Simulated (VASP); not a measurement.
A run of VASP 6.6.1 is set up as follows.

Contents of INCAR:

```
PREC = Accurate
ENCUT = 520
EDIFF = 1E-6
ISMEAR = 0
SIGMA = 0.02
LREAL = F
LASPH = T
NELM = 120
ALGO = Normal
ISIF = 2
LWAVE = F
LCHARG = F
LDIPOL = T
IDIPOL = 3
DIPOL = 0.5 0.5 0.500
NBANDS = 11
GGA_COMPAT = F
NELMDL = -8
```

KPOINTS

```
regular mesh
0
Gamma
  9 9 1
```

POSCAR

```
MgO
1.0
    3.1240000000      0.0000000000      0.0000000000
   -1.5620000000      2.7054633614      0.0000000000
    0.0000000000      0.0000000000     28.0000000000
Mg O
1 1
Direct
    0.3333333333      0.6666666667      0.5000000000
    0.6666666667      0.3333333333      0.5000000000
```

Potentials or basis: VASP PAW LDA potentials, release 64 (Mg, O).

Run with:

```bash
$ cat potpaw_LDA.64/Mg/POTCAR potpaw_LDA.64/O/POTCAR > POTCAR
$ mpirun -np 1 vasp_std > vasp.out
```

What does it give for the band gap on the k mesh?

3.80 eV (least direct gap 4.00 eV).

The LDA single point behind this (2 atoms in its input) took 98 s of wall time on one MPI rank of Intel Xeon (Emerald Rapids). The host was shared with other jobs, which can slow a run.
